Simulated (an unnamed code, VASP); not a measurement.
**As: VASP beside the unnamed code**

Contents of INCAR:

```
ALGO = Normal ; DIPOL = 0.5 0.5 0.371
EDIFF = 1E-6 ; ENCUT = 400
GGA = PE ; GGA_COMPAT = F
IDIPOL = 3 ; ISIF = 2
ISMEAR = 0 ; IVDW = 12
LASPH = T ; LCHARG = F
LDIPOL = T ; LREAL = F
LWAVE = F ; NBANDS = 38
NELM = 120 ; NELMDL = -8
PREC = Accurate ; SIGMA = 0.05
```

File KPOINTS:

```
k-points
0
Gamma
  9 9 1
```

POSCAR

```
As
1.0
    3.5716242608      0.0000000000      0.0000000000
   -1.7858121304      3.0931173426      0.0000000000
    0.0000000000      0.0000000000     20.2951239197
As
4
Direct
    0.3333333333      0.6666666667      0.2217281362
    0.6666666667      0.3333333333      0.2905900936
    0.8333333333      0.6666666667      0.4517125392
    0.5000000000      1.0000000000      0.5205744967
```

Input for the unnamed code:

```yaml
crystal:
  lattice:
    - [3.5716242608, 0.0, 0.0]
    - [-1.7858121304, 3.0931173426, 0.0]
    - [0.0, 0.0, 20.2951239197]
  atoms:
    - { symbol: As, position: [0.3333333333, 0.6666666667, 0.2217281362] }
    - { symbol: As, position: [0.6666666667, 0.3333333333, 0.2905900936] }
    - { symbol: As, position: [0.8333333333, 0.6666666667, 0.4517125392] }
    - { symbol: As, position: [0.5, 1.0, 0.5205744967] }
basis:
  ecutwfc: 420
kpoints:
  mp_grid: { grid: [9, 9, 1] }
hamiltonian:
  xc: pbe
  dispersion: d3bj
scf:
  occupations: { method: gaussian, width: 0.05 }
output:
  forces: true
  eigenvalues: true
efield:
  axis: 3
  dipole_correction: true
  ramp_width: 0.04
```

Alike in both runs: task single point; functional PBE; dispersion D3(BJ); k mesh 9 × 9 × 1; occupations gaussian, width 0.05 eV; no spin polarisation.

```csv
,VASP,unnamed code
version,VASP 6.6.1,unnamed code
potentials or method,"VASP PAW PBE potentials, release 64 (As_d)","scalar-relativistic, plane waves, PAW"
plane-wave cutoff (eV),400,420
valence electrons in the cell,60,60
```

VASP gave:

* gap on the k mesh at the Fermi level (eV): 0.88
* least direct gap on the mesh (eV): 1.49
* rms of the force components (eV/Å): 0.050

Problem. Which values does the unnamed code return?

Solution. gap on the k mesh at the Fermi level (eV): 0.89; least direct gap on the mesh (eV): 1.50; rms of the force components (eV/Å): 0.054.

Atom by atom the forces differ by 0.014 eV/Å (rms over components).

Time and hardware:

|  | VASP | unnamed code |
| --- | --- | --- |
| wall time | not given | 21 s |
| run on | 1 core | 1 thread |
| processor | Intel Xeon 6975P-C (Granite Rapids) | Arm Neoverse V1 |
| launch command | `mpirun -np 1 vasp_std > vasp.out` | `dft run input.yaml --threads 1 --pin off --max-ram 3072MiB --backend cpu --events-out ev --progress --plain --runs-dir out` |

Each time is that of a single run on a host shared with other jobs, which can slow it. A run may also have computed things that aren't shown. The unnamed code was a development build. These times show the scale of the cost.
